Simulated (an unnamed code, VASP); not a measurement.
# In2Ge2O7: VASP beside the unnamed code

File POSCAR:

```
In2Ge2O7
1.0
    3.3527938800     -4.4110370600     -0.0110950700
    3.3527938800      4.4110370600     -0.0110950700
   -1.0549237900      0.0000000000      4.8297420300
In Ge O
2 2 7
Direct
    0.3071620300      0.6928379700      0.5000000000
    0.6928379700      0.3071620300      0.5000000000
    0.2335865000      0.2335865000      0.9070863200
    0.7664135000      0.7664135000      0.0929136800
    0.0000000000      0.0000000000      0.0000000000
    0.4084517300      0.4084517300      0.2269899700
    0.5915482700      0.5915482700      0.7730100300
    0.4052430800      0.0745979400      0.7116533400
    0.9254020600      0.5947569200      0.2883466600
    0.5947569200      0.9254020600      0.2883466600
    0.0745979400      0.4052430800      0.7116533400
```

The input INCAR.step1:

```
SYSTEM = In2Ge2O7
PREC = Accurate
ENCUT = 520
EDIFF = 1E-5
ISMEAR = -1
SIGMA = 0.02
LREAL = .False.
LASPH = .True.
NELM = 80
ALGO = Normal
ISIF = 2
LWAVE = .True.
LCHARG = .False.
NBANDS = 59
GGA = PE
```

INCAR.step2

```
SYSTEM = In2Ge2O7
PREC = Accurate
ENCUT = 520
EDIFF = 1E-7
ISMEAR = -1
SIGMA = 0.02
LREAL = .False.
LASPH = .True.
NELM = 80
ALGO = Normal
ISIF = 2
LWAVE = .False.
LCHARG = .False.
GGA = PE
LHFCALC = .True.
AEXX = 0.25
PRECFOCK = Fast
NBANDS = 59
ISTART = 1
```

File KPOINTS:

```
Automatic mesh
0
Gamma
  2 2 2
  0 0 0
```

Input for the unnamed code:

```yaml
crystal:
  lattice:
    - [3.35279388, -4.41103706, -0.01109507]
    - [3.35279388, 4.41103706, -0.01109507]
    - [-1.05492379, 0.0, 4.82974203]
  atoms:
    - { symbol: In, position: [0.30716203, 0.69283797, 0.5] }
    - { symbol: In, position: [0.69283797, 0.30716203, 0.5] }
    - { symbol: Ge, position: [0.2335865, 0.2335865, 0.90708632] }
    - { symbol: Ge, position: [0.7664135, 0.7664135, 0.09291368] }
    - { symbol: O, position: [0.0, 0.0, 0.0] }
    - { symbol: O, position: [0.40845173, 0.40845173, 0.22698997] }
    - { symbol: O, position: [0.59154827, 0.59154827, 0.77301003] }
    - { symbol: O, position: [0.40524308, 0.07459794, 0.71165334] }
    - { symbol: O, position: [0.92540206, 0.59475692, 0.28834666] }
    - { symbol: O, position: [0.59475692, 0.92540206, 0.28834666] }
    - { symbol: O, position: [0.07459794, 0.40524308, 0.71165334] }
  symmetry: { tolerance: 0.0003 }
hamiltonian:
  xc: pbe0
  pseudopotentials: { kind: paw, paw: { folder: soft_1 } }
basis:
  ecutwfc: 420
magnetization:
  spin_polarized: false
scf:
  occupations: { method: fermi_dirac, width: 0.02 }
kpoints:
  mp_grid: { grid: [2, 2, 2], shift: [0, 0, 0] }
output:
  forces: true
  stress: true
  eigenvalues: true
  bader: true
  populations: true
  elf: true
  write_potential: true
  write_density: true
  volumetric_format: npy
  dos:
    e_range: [-12, 8]
    de: 0.05
    projected: { site_lists: { Ge: [Ge], In: [In], O: [O] } }
    method: { smearing: { sigma: 0.1, scheme: gaussian } }
```

Alike in both runs: task single point; functional PBE0; k mesh 2 × 2 × 2; occupations fermi-dirac, width 0.02 eV; no spin polarisation.

|  | VASP | unnamed code |
| --- | --- | --- |
| version | VASP 6.6.1 | unnamed code |
| potentials or method | VASP PAW PBE potentials, release 64 (In_d, Ge_d, O) | PAW plane waves |
| plane-wave cutoff (eV) | 520 | 420 |
| valence electrons in the cell | 96 | 96 |

|  | VASP | unnamed code | unnamed code less VASP |
| --- | --- | --- | --- |
| gap on the k mesh at the Fermi level (eV) | 4.67 | 4.62 | -0.047 |
| pressure (GPa) | -0.8 | -0.6 | +0.20 |
| traceless stress, the component that is largest in VASP (GPa) | -0.34 | -0.25 | +0.088 |
| rms of the force components (eV/Å) | 0.048 | 0.030 | -0.0184 |

Atom by atom the forces differ by 0.030 eV/Å (rms over components). The functional is the same, so the differences come from potentials, cutoffs and numerics. The unnamed code's warnings: stress exchange threshold loose, stress scf threshold loose.

The k mesh is coarse, so the values compare programs but aren't converged.

How long it took:

|  | VASP | unnamed code |
| --- | --- | --- |
| wall time | not given | 75 s |
| run on | 1 core | 4 threads |
| processor | Intel Xeon 8481C | Intel Xeon Platinum 8259CL (Skylake/Cascade Lake) |
| launch command | `mpirun -np 1 vasp_std > vasp.out` | `dft run input.yaml --threads 4 --pin off --max-ram 10240MiB --backend cpu --events-out ev --progress --plain --runs-dir out` |

Each run was timed once on a host shared with other jobs, which can slow it. A time includes anything else that the run computed. The unnamed code was a development build.
